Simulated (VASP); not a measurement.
LaS, 2 atoms in the cell. It takes space group Fm-3m (No. 225, cubic). The conventional cell has a = 5.566 Å, b = 5.566 Å, c = 5.566 Å, α = 90.00°, β = 90.00°, γ = 90.00°. La (site symmetry m-3m) has 6 S at 2.78 Å within 3.7 Å. Within 3.7 Å of S (site symmetry m-3m) lie 6 La at 2.78 Å. 

| Quantity | Value |
| --- | --- |
| Program | VASP 6.6.1 |
| Task | relaxation of cell and atoms |
| Functional | PBEsol |
| Potentials or basis | VASP PAW PBE potentials, release 64 (La, S) |
| Cutoff | 500 eV |
| k mesh | 14 × 14 × 14 |
| Occupations | gaussian, width 0.05 eV |
| Spin | no spin polarisation |
| Target pressure | 30 GPa |
| Dipole correction | no |
| Further INCAR settings | ALGO = Normal; EDIFF = 1e-07; IBRION = 2; EDIFFG = -0.005; NSW = 80; ISIF = 3 |

Potentials or basis: VASP PAW PBE potentials, release 64 (La, S).

Command:

```sh
$ cat potpaw_PBE.64/La/POTCAR potpaw_PBE.64/S/POTCAR > POTCAR
$ mpirun -np 1 vasp_std > vasp.out
```

Hardware: 1 thread of Intel(R) Xeon(R) Processor (Emerald Rapids) (shared host).

Q: Estimate the wall time of this run.

A: Run time: 9.1 min on 1 thread of Intel(R) Xeon(R) Processor (Emerald Rapids) (shared host), peak memory 0.24 GiB. Counts: scf iterations 77, k points 104, ion steps 7.
